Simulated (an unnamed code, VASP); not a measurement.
## BaTe in VASP and in the unnamed code

```
Ba Te
1.0
     3.47137    3.47137    0.00000
    -3.47137    3.47137    0.00000
     0.00000    3.47137    3.47137
Ba Te
1 1
Cartesian
  0.0000 0.0000 0.0000
  0.0000 3.4714 0.0000
```

Alike in both runs: functional PBEsol; k mesh 10 × 10 × 10; occupations fermi-dirac, width 0.1 eV; no spin polarisation.

The unnamed code relaxed the structure, and its values are those at the end. VASP's run is a single point on that final structure, the one shown.

|  | VASP | unnamed code |
| --- | --- | --- |
| version | VASP 6.6.1 | unnamed code |
| potentials or method | VASP PAW PBE potentials, release 64 (Ba_sv, Te) | PAW with the unnamed code's default frozen-core files, scalar-relativistic |
| plane-wave cutoff (eV) | 520 | 420 |
| valence electrons in the cell | 16 | 26 |

```tsv
	VASP	unnamed code	unnamed code less VASP
pressure (GPa)	0.4	0.0	-0.38
```

VASP's potentials were made for PBE, not for PBEsol. The functional is the same, so the differences come from potentials, cutoffs and numerics. VASP's potentials hold 16 valence electrons a cell and the unnamed code's 26, so a difference there can come from the potentials and not from the codes.

Spin-orbit coupling is off throughout.

Cost of the runs:

- unnamed code: 9.6 s of wall time on 1 thread of an Intel Xeon Platinum 8488C (Sapphire Rapids), started by `dft run input.yaml --threads 1 --pin off --max-ram 3072MiB --backend cpu --events-out ev --progress --plain --runs-dir out`.

Each run was timed once on a shared host, so it is rough. The unnamed code's time covers its whole relaxation, of 4 steps. The unnamed code was a development build. These times show the scale of the cost.
